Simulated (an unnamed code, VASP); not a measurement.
## One calculation of SiO2, two programs

```
Si O
1.0
    -2.48993    2.48993    3.66899
     2.48993   -2.48993    3.66899
     2.48993    2.48993   -3.66899
Si O
2 4
Cartesian
  0.0000 0.0000 0.0000
  0.0000 2.4899 1.8345
  1.2450 2.9713 2.7517
  0.4814 1.2450 0.9172
  -1.2450 2.0085 2.7517
  -0.4814 3.7349 0.9172
```

Alike in both runs: functional PBEsol; k mesh 8 × 8 × 8; occupations gaussian, width 0.02 eV; no spin polarisation.

The unnamed code relaxed the structure, and its values are those at the end. VASP's run is a single point on that final structure, the one shown.

```csv
,VASP,unnamed code
version,VASP 6.6.1,unnamed code
potentials or method,"VASP PAW PBE potentials, release 64 (Si, O)","scalar-relativistic, plane waves, PAW"
plane-wave cutoff (eV),520,420
valence electrons in the cell,32,32
```

|  | VASP | unnamed code | unnamed code less VASP |
| --- | --- | --- | --- |
| gap on the k mesh at the Fermi level (eV) | 5.82 | 5.82 | +0.001 |
| least direct gap on the mesh (eV) | 5.82 | 5.82 | +0.001 |
| pressure (GPa) | 0.5 | 0.0 | -0.49 |
| rms of the force components (eV/Å) | 0.010 | 0.001 | -0.0092 |

VASP's potentials were made for PBE, not for PBEsol.

How long it took:

- unnamed code: 166 s of wall time on 1 thread of an Arm Neoverse V1, started by `dft run input.yaml --threads 1 --pin off --max-ram 2560MiB --backend cpu --events-out ev --progress --plain --runs-dir out`.

Each time is that of a single run on a shared host, so it is rough. The unnamed code's time covers its whole relaxation, of 12 steps. The unnamed code was a development build.
